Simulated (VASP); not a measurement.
# Ni: single point with r2SCAN

Ni:

```
CELL_PARAMETERS angstrom
0.00000 1.70834 1.70834
1.70834 0.00000 1.70834
1.70834 1.70834 0.00000
ATOMIC_POSITIONS crystal
Ni 0.00000 0.00000 0.00000
```

```yaml
Program: VASP 6.6.1
Task: single point
Functional: r2SCAN
Potentials_or_basis: VASP PAW PBE potentials, release 64 (Ni)
Cutoff: 520 eV
k_mesh: 16 × 16 × 16
Occupations: fermi-dirac, width 0.1 eV
Spin: no spin polarisation
```

```
Pressure               : 11.7 GPa
Band gap on the k mesh : zero (bands 5 and 6 overlap by 1.20 eV)
```

Levels at points of the mesh, in eV from the Fermi level:
| k point | band 3 | band 4 | band 5 | band 6 | band 7 | band 8 |
| --- | --- | --- | --- | --- | --- | --- |
| (0.00, 0.00, 0.00) | -2.15 | -2.15 | -0.95 | -0.95 | 25.51 | 30.54 |
| (0.50, 0.00, 0.00) | -2.25 | -0.33 | -0.05 | -0.05 | 7.00 | 23.96 |
| (0.50, 0.50, 0.00) | -0.12 | 0.20 | 0.20 | 2.78 | 10.69 | 16.64 |

Run time: 60 s on 1 thread of AMD EPYC 7R13 Processor (Zen 3) (shared host), peak memory 0.1 GiB.

Caveat: the cell stands under pressure; the PAW data sets were made with another functional, which shifts forces and pressure a little; the run has no spin polarisation. Spin polarisation is off, so any magnetic state and its effect on volume and gap are missing.
